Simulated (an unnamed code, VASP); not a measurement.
# WSe2: VASP beside the unnamed code

```
CELL_PARAMETERS angstrom
3.73263 0.00000 0.00000
-1.86632 2.38065 0.00000
0.00000 0.00000 7.16885
ATOMIC_POSITIONS crystal
W 0.00000 0.00000 0.00000
Se 0.33333 0.66667 0.24055
Se 0.33333 0.66667 0.75945
```

Change from the starting cell: strain +e along x and -e along y +0.1500, strain +e along z and -e/2 along x and y +0.0233.

Alike in both runs: task single point; functional PBE; dispersion D3(BJ); k mesh 9 × 9 × 4; occupations gaussian, width 0.05 eV; no spin polarisation.

|  | VASP | unnamed code |
| --- | --- | --- |
| version | VASP 6.6.1 | unnamed code |
| potentials or method | VASP PAW PBE potentials, release 64 (W_sv, Se) | scalar-relativistic, plane waves, PAW |
| plane-wave cutoff (eV) | 520 | 420 |
| valence electrons in the cell | 26 | 46 |

The unnamed code gave:

| Item | Value |
| --- | --- |
| gap on the k mesh at the Fermi level (eV) | 0.35 |
| least direct gap on the mesh (eV) | 0.59 |
| pressure (GPa) | 8.8 |
| traceless stress, the component that is largest in VASP (GPa) | 21.57 |
| rms of the force components (eV/Å) | 1.392 |

**Question.** Estimate VASP's values.

**Answer.** gap on the k mesh at the Fermi level (eV): 0.35; least direct gap on the mesh (eV): 0.59; pressure (GPa): 9.1; traceless stress, the component that is largest in VASP (GPa): 21.56; rms of the force components (eV/Å): 1.406.

Atom by atom the forces differ by 0.026 eV/Å (rms over components). VASP's potentials hold 26 valence electrons a cell and the unnamed code's 46, so a difference there can come from the potentials and not from the codes.

Neither program's run includes spin-orbit coupling.

Cost of the runs:

- unnamed code: 31 s of wall time on 1 thread of an Arm Neoverse N1, started by `dft run input.yaml --threads 1 --pin off --max-ram 2048MiB --backend cpu --events-out ev --progress --plain --runs-dir out`.

Each time is that of a single run on a shared host, so it is rough. A time includes anything else that the run computed. The unnamed code was a development build. These times show the scale of the cost.
